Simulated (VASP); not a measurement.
# Fe (P6_3/mmc) in VASP: a series of runs

Fe is run at these levels: r2SCAN; tasks: single point.

Program: VASP 6.6.1. These are calculated values, not measurements. Logs are shortened: lines on timing, memory, paths and dates and some standing lists are left out, and cuts for length are marked.

### Step 1. The cell of the first run

It takes space group P6_3/mmc (No. 194, hexagonal). The conventional cell has a = 2.792 Å, b = 2.792 Å, c = 5.465 Å, α = 90.00°, β = 90.00°, γ = 120.00°. Within 3.7 Å of Fe (site symmetry -6m2) lie 12 Fe at 2.79 to 3.17 Å.

This isn't the form of Fe at room conditions, which is bcc.

### Step 2. Single point, r2SCAN, collinear spin, ferromagnetic start

Input file POSCAR:

```
Fe
1.0
    2.7923107142      0.0000000000      0.0000000000
   -1.3961553571      2.4182120137      0.0000000000
    0.0000000000      0.0000000000      5.4653194104
Fe
2
Direct
    0.3333333333      0.6666666667      0.2500000000
    0.6666666667      0.3333333333      0.7500000000
```

Input file INCAR.step1:

```
PREC     = Accurate       # precision mode
ENCUT    = 520            # plane-wave cutoff, eV
ISMEAR   = 0              # smearing method
SIGMA    = 0.1            # smearing width, eV
LREAL    = False          # projectors in reciprocal space
LASPH    = True           # aspherical terms in the spheres
NELM     = 150            # most SCF steps
ISPIN    = 2              # spin polarisation
MAGMOM   = 4 4            # initial moments
LMAXMIX  = 4              # l up to which the mixer works
NBANDS   = 19             # bands
GGA      = PE             # functional
ALGO     = Normal         # electronic algorithm
EDIFF    = 1E-4           # SCF threshold, eV
LWAVE    = True           # write WAVECAR
LCHARG   = False          # write CHGCAR
```

Input file INCAR.step2:

```
PREC     = Accurate       # precision mode
ENCUT    = 520            # plane-wave cutoff, eV
EDIFF    = 1E-6           # SCF threshold, eV
ISMEAR   = 0              # smearing method
SIGMA    = 0.1            # smearing width, eV
LREAL    = False          # projectors in reciprocal space
LASPH    = True           # aspherical terms in the spheres
NELM     = 150            # most SCF steps
ALGO     = Normal         # electronic algorithm
ISIF     = 2              # what is computed and relaxed
LWAVE    = False          # write WAVECAR
LCHARG   = False          # write CHGCAR
ISPIN    = 2              # spin polarisation
MAGMOM   = 4 4            # initial moments
LORBIT   = 11             # projections on sites
LMAXMIX  = 4              # l up to which the mixer works
METAGGA  = R2SCAN         # meta-GGA
LMIXTAU  = True         
NBANDS   = 19             # bands
ISTART   = 1
```

Input file KPOINTS:

```
Automatic mesh
0
Gamma
  6 6 4
```

Potentials or basis: VASP PAW PBE potentials, release 64 (Fe).

Command:

```
cat potpaw_PBE.64/Fe/POTCAR > POTCAR
cp INCAR.step1 INCAR
mpirun -np 1 vasp_std > vasp.out
cp INCAR.step2 INCAR
mpirun -np 1 vasp_std > vasp.out
```

OUTCAR:

```text
PREC = Accurate
   ENCUT = 520
   EDIFF = 1E-6
   ISMEAR = 0
   LREAL = False
   LASPH = True
   NELM = 150
   ISIF = 2
   ISPIN = 2
   LORBIT = 11
   METAGGA = R2SCAN
   ISTART = 1

 ion  position               nearest neighbor table
   1  0.333  0.667  0.250-
   2  0.667  0.333  0.750-

  LATTYP: Found a hexagonal cell.
 ALAT       =     2.7923107142
 C/A-ratio  =     1.9572748056

  Lattice vectors:

 A1 = (   2.7923107142,   0.0000000000,   0.0000000000)
 A2 = (  -1.3961553571,   2.4182120137,   0.0000000000)
 A3 = (   0.0000000000,   0.0000000000,   5.4653194104)

Analysis of symmetry for initial positions (statically):
=====================================================================
 Subroutine PRICEL returns:
 Original cell was already a primitive cell.

 Routine SETGRP: Setting up the symmetry group for a
 hexagonal supercell.

 Subroutine GETGRP returns: Found 24 space group operations
 (whereof 12 operations were pure point group operations)
 out of a pool of 24 trial point group operations.

The static configuration has the point symmetry D_3d.
 The point group associated with its full space group is D_6h.

Analysis of symmetry for dynamics (positions and initial velocities):
=====================================================================
 Subroutine PRICEL returns:
 Original cell was already a primitive cell.

 Routine SETGRP: Setting up the symmetry group for a
 hexagonal supercell.

 Subroutine GETGRP returns: Found 24 space group operations
 (whereof 12 operations were pure point group operations)
 out of a pool of 24 trial point group operations.

The dynamic configuration has the point symmetry D_3d.
 The point group associated with its full space group is D_6h.

Analysis of structural, dynamic, and magnetic symmetry:
=====================================================================
 Subroutine PRICEL returns:
 Original cell was already a primitive cell.

 Routine SETGRP: Setting up the symmetry group for a
 hexagonal supercell.

 Subroutine GETGRP returns: Found 24 space group operations
 (whereof 12 operations were pure point group operations)
 out of a pool of 24 trial point group operations.

The overall configuration has the point symmetry D_3d.
 The point group associated with its full space group is D_6h.

 Subroutine INISYM returns: Found 24 space group operations
 (whereof 12 operations are pure point group operations),
 and found     1 'primitive' translations

----------------------------------------------------------------------------------------

                                     Primitive cell

  volume of cell :      36.9040

  direct lattice vectors                    reciprocal lattice vectors
     2.792310714  0.000000000  0.000000000     0.358126334  0.206764335  0.000000000
    -1.396155357  2.418212014  0.000000000     0.000000000  0.413528671  0.000000000
     0.000000000  0.000000000  5.465319410     0.000000000  0.000000000  0.182971923

  length of vectors
     2.792310714  2.792310714  5.465319410     0.413528671  0.413528671  0.182971923

  position of ions in fractional coordinates (direct lattice)
     0.333333333  0.666666667  0.250000000
     0.666666667  0.333333333  0.750000000

  ion indices of the primitive-cell ions
   primitive index   ion index
                 1           1
                 2           2

----------------------------------------------------------------------------------------

 KPOINTS: Automatic mesh

Automatic generation of k-mesh.
 Grid dimensions read from file:
 generate k-points for:    6    6    4

 Generating k-lattice:

  Cartesian coordinates                     Fractional coordinates (reciprocal lattice)
     0.059687722  0.034460723  0.000000000     0.166666667 -0.000000000  0.000000000
     0.000000000  0.068921445  0.000000000     0.000000000  0.166666667  0.000000000
     0.000000000  0.000000000  0.045742981     0.000000000  0.000000000  0.250000000

  Length of vectors
     0.068921445  0.068921445  0.045742981

  Shift w.r.t. Gamma in fractional coordinates (k-lattice)
     0.000000000  0.000000000  0.000000000

 Subroutine IBZKPT returns following result:
 ===========================================

 Found     21 irreducible k-points:

 Following reciprocal coordinates:
            Coordinates               Weight
  0.000000  0.000000  0.000000      1.000000
  0.166667  0.000000  0.000000      6.000000
  0.333333  0.000000  0.000000      6.000000
  0.500000  0.000000  0.000000      3.000000
  0.166667  0.166667  0.000000      6.000000
  0.333333  0.166667  0.000000     12.000000
[... 13 lines left out ...]
  0.333333  0.166667  0.500000     12.000000
  0.333333  0.333333  0.500000      2.000000
   k-points           NKPTS =     21   k-points in BZ     NKDIM =     21   number of bands    NBANDS=     19
   number of dos      NEDOS =    301   number of ions     NIONS =      2
   total plane-waves  NPLWV =  24192
   dimension x,y,z NGX =    24 NGY =   24 NGZ =   42
   dimension x,y,z NGXF=    48 NGYF=   48 NGZF=   84
   ions per type =               2
   NGX,Y,Z   is equivalent  to a cutoff of  14.29, 14.29, 12.78 a.u.
   NGXF,Y,Z  is equivalent  to a cutoff of  28.58, 28.58, 25.55 a.u.
 SYSTEM =  unknown system
   PREC   = accura    normal or accurate (medium, high low for compatibility)
   ISTART =      1    job   : 0-new  1-cont  2-samecut
   ICHARG =      0    charge: 1-file 2-atom 10-const
   ISPIN  =      2    spin polarized calculation?
   LNONCOLLINEAR =      F non collinear calculations
   LSORBIT =      F    spin-orbit coupling
   LASPH  =      T    aspherical Exc in radial PAW
   ENCUT  =  520.0 eV  38.22 Ry    6.18 a.u.   5.19  5.19 10.16*2*pi/ulx,y,z
   NELM   =    150;   NELMIN=  2; NELMDL=  0     # of ELM steps
   EDIFF  = 0.1E-05   stopping-criterion for ELM
   LREAL  =      F    real-space projection
   EDIFFG = 0.1E-04   stopping-criterion for IOM
   NSW    =      0    number of steps for IOM
   IBRION =     -1    ionic relax: 0-MD 1-quasi-New 2-CG
   NFREE  =      0    steps in history (QN), initial steepest desc. (CG)
   ISIF   =      2    stress and relaxation
   ISYM   =      2    0-nonsym 1-usesym 2-fastsym
   POTIM  = 0.5000    time-step for ionic-motion
   TEBEG  =    0.0;   TEEND  =   0.0 temperature during run
   PSTRESS=    0.0 pullay stress
   NELECT =      16.0000    total number of electrons
   NUPDOWN=      -1.0000    fix difference up-down
   EMIN   =  10.00;   EMAX   =-10.00  energy-range for DOS
   EFERMI =   0.00;   METHOD = LEGACY
   ISMEAR =     0;   SIGMA  =   0.10  broadening in eV -4-tet -1-fermi 0-gaus
   EFERMI_NEDOS =   21; number of points for ismear=-14 and -15
   IALGO  =     38    algorithm
   IMIX   =      4    mixing-type and parameters
     AMIX     =   0.40;   BMIX     =  1.00
     AMIX_MAG =   1.60;   BMIX_MAG =  1.00
  volume/ion in A,a.u.               =      18.45       124.52
  Fermi-wavevector in a.u.,A,eV,Ry     =   1.239054  2.341473 20.888413  1.535255
  Thomas-Fermi vector in A             =   2.373554
   LORBIT       =     11    0 simple, 1 ext, 2 COOP (PROOUT), +10 PAW based schemes
   METAGGA = R2SCAN    functional components
   LHFCALC =     F    Hartree Fock is set to
   AEXX    =    0.0000 exact exchange contribution
   IVDW    =     0    specifies the selected vdW correction
   LEPSILON=     F    determine dielectric tensor
   LRPA    =     F    only Hartree local field effects (RPA)
 spin polarized calculation
 Gauss-broadening in eV      SIGMA  =   0.10
  energy-cutoff  :      520.00
  volume of cell :       36.90
 maximum number of plane-waves:      1008
 NGX is ok and might be reduce to    24
   NGX = 11   NGY = 11   NGZ = 21

 number of electron      16.0000003 magnetization       6.0472895

 Free energy of the ion-electron system (eV)
  ---------------------------------------------------
  ext. energy  EPLUGINS =         0.00000000
  ---------------------------------------------------
  free energy    TOTEN  =       -26.79977484 eV

  energy without entropy =      -26.78893610  energy(sigma->0) =      -26.79435547

 E-fermi :   2.6466     XC(G=0): -11.4350

 val. band max:        2.6371678611   @ k =   0.3333   0.1667   0.2500
 cond. band min:       2.7157387398   @ k =   0.1667   0.1667   0.0000
 fundamental gap:      0.0785708787
 Fermi energy:         2.6465807348

 spin component 1

 k-point     1 :       0.0000    0.0000    0.0000
  band No.  band energies     occupation
      1      -4.2652      1.00000
      2      -2.0909      1.00000
      3      -0.9274      1.00000
      4      -0.8221      1.00000
      5      -0.8220      1.00000
      6      -0.7642      1.00000
[... 11 lines left out ...]
     18      22.7555      0.00000
     19      23.7528      0.00000
[... 419 lines left out ...]
 k-point    21 :       0.3333    0.3333    0.5000
  band No.  band energies     occupation
      1      -1.2904      1.00000
      2      -1.2904      1.00000
      3      -1.2330      1.00000
      4      -1.2330      1.00000
      5      -0.8794      1.00000
      6      -0.8794      1.00000
[... 11 lines left out ...]
     18      16.2154      0.00000
     19      17.9876      0.00000
 Fermi energy:         2.6465807348

 spin component 2

 k-point     1 :       0.0000    0.0000    0.0000
  band No.  band energies     occupation
      1      -4.7642      1.00000
      2      -0.9818      1.00000
      3       0.8362      1.00000
      4       1.8599      1.00000
      5       3.1562      0.00000
      6       3.1562      0.00000
[... 11 lines left out ...]
     18      24.5668      0.00000
     19      24.5668      0.00000
[... 419 lines left out ...]
 k-point    21 :       0.3333    0.3333    0.5000
  band No.  band energies     occupation
      1       1.8158      1.00000
      2       1.8158      1.00000
      3       1.9847      1.00000
      4       1.9847      1.00000
      5       2.2709      1.00000
      6       2.2709      1.00000
[... 11 lines left out ...]
     18      17.2960      0.00000
     19      18.4713      0.00000

------------------------ aborting loop because EDIFF is reached ----------------------------------------

  FORCE on cell =-STRESS in cart. coord.  units (eV):
  Direction    XX          YY          ZZ          XY          YZ          ZX
  --------------------------------------------------------------------------------------
  -------------------------------------------------------------------------------------
  Total       -5.1773342     -5.1773342     -6.7854434      0.0000000      0.0000000      0.0000000
  in kB     -224.7724703   -224.7724703   -294.5880646      0.0000000      0.0000000      0.0000000
  external PRESSURE =    -248.0443351 kB  Pullay stress =       0.0000000 kB

 VOLUME and BASIS-vectors are now :
 -----------------------------------------------------------------------------
  energy-cutoff  :      520.00
  volume of cell :       36.90
      direct lattice vectors                 reciprocal lattice vectors
     2.792310714  0.000000000  0.000000000     0.358126334  0.206764335  0.000000000
    -1.396155357  2.418212014  0.000000000     0.000000000  0.413528671  0.000000000
     0.000000000  0.000000000  5.465319410     0.000000000  0.000000000  0.182971923

 POSITION                                       TOTAL-FORCE (eV/Angst)
 -----------------------------------------------------------------------------------
     -0.00000      1.61214      1.36633        -0.000000      0.000000      0.000000
      1.39616      0.80607      4.09899         0.000000     -0.000000      0.000000
 -----------------------------------------------------------------------------------
    total drift:                               -0.000000      0.000000     -0.000000

  FREE ENERGIE OF THE ION-ELECTRON SYSTEM (eV)
  ---------------------------------------------------
  free  energy   TOTEN  =       -26.7997748447 eV

  energy  without entropy=      -26.7889360972  energy(sigma->0) =      -26.79435547

 total charge

# of ion       s       p       d       tot
------------------------------------------
    1        0.371   0.287   5.978   6.637
    2        0.371   0.287   5.978   6.637
--------------------------------------------------
tot          0.743   0.575  11.957  13.275

 magnetization (x)

# of ion       s       p       d       tot
------------------------------------------
    1        0.004  -0.067   3.226   3.163
    2        0.004  -0.067   3.226   3.163
--------------------------------------------------
tot          0.007  -0.134   6.453   6.326
```

Run time: 70 s. Hardware: 1 thread of Intel Xeon Platinum 8488C (Sapphire Rapids), shared host; peak memory 0.19 GiB.

What came out:

```yaml
Free_energy: -26.7998 eV
Pressure: -24.8 GPa
Net_moment: 6.05 μB per cell
Site_moments: Fe +3.16 μB
Valence_electrons_inside_the_program's_atomic_spheres: Fe 6.64
```

Stress tensor (GPa, compression positive):
```
-22.48   0.00   0.00
  0.00 -22.48   0.00
  0.00   0.00 -29.46
```

Levels at points of the mesh, in eV from the Fermi level:
Spin up:
```
           k point  band 8  band 9  band 10  band 11  band 12  band 13  band 14  band 15
(0.00, 0.00, 0.00)   -3.06   -3.06    -2.83    -2.83    -1.18     0.64    13.62    17.47
(0.50, 0.00, 0.00)   -2.58   -2.29    -2.27     0.39     1.54     5.37     5.94     7.31
(0.00, 0.00, 0.50)   -3.43   -2.93    -2.93    -2.93    -2.93     6.47     6.47    20.18
(0.50, 0.00, 0.50)   -2.45   -2.28    -2.28     0.97     0.97     3.91     3.91    11.50
```
Spin down:
```tsv
k point	band 3	band 4	band 5	band 6	band 7	band 8
(0.00, 0.00, 0.00)	-1.81	-0.79	0.51	0.51	0.61	0.61
(0.50, 0.00, 0.00)	-0.88	-0.79	-0.20	0.43	1.53	1.94
(0.00, 0.00, 0.50)	-1.09	-1.09	0.55	0.55	0.55	0.55
(0.50, 0.00, 0.50)	-0.80	-0.80	0.31	0.31	1.81	1.81
```

Caveat: the k points lie up to 0.43 Å⁻¹ apart; the PAW data sets were made with another functional, which shifts forces and pressure a little.

(Part 1 of 2 ends here.)
